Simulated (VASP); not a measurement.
# AlP: single point with PBE

The system is AlP, a slab with vacuum.

```
Al P
1.0
     3.88300    0.00000    0.00000
    -1.94150    3.36278    0.00000
     0.00000    0.00000   28.00000
Al P
1 1
Direct
  0.33333 0.66667 0.50000
  0.66667 0.33333 0.50000
```

```yaml
Program: VASP 6.6.1
Task: single point
Functional: PBE
Potentials_or_basis: VASP PAW PBE potentials, release 64 (Al, P)
Cutoff: 400 eV
k_mesh: 9 × 9 × 1
Occupations: gaussian, width 0.02 eV
Spin: no spin polarisation
Dipole_correction: yes
Further_INCAR_settings: ALGO = Normal; EDIFF = 1e-06; NBANDS = 11; NELMDL = -8
```

```
Band gap on the k mesh : 2.48 eV (least direct gap 2.71 eV)
```

Levels at points of the mesh, in eV from the valence-band top:
```
           k point  band 1  band 2  band 3  band 4  band 5  band 6  band 7  band 8
(0.00, 0.00, 0.00)  -10.70   -1.97   -0.89   -0.89    2.64    4.48    4.67    4.67
```

Run time: 87 s on 1 thread of Intel Xeon 8481C (shared host), peak memory 0.38 GiB.
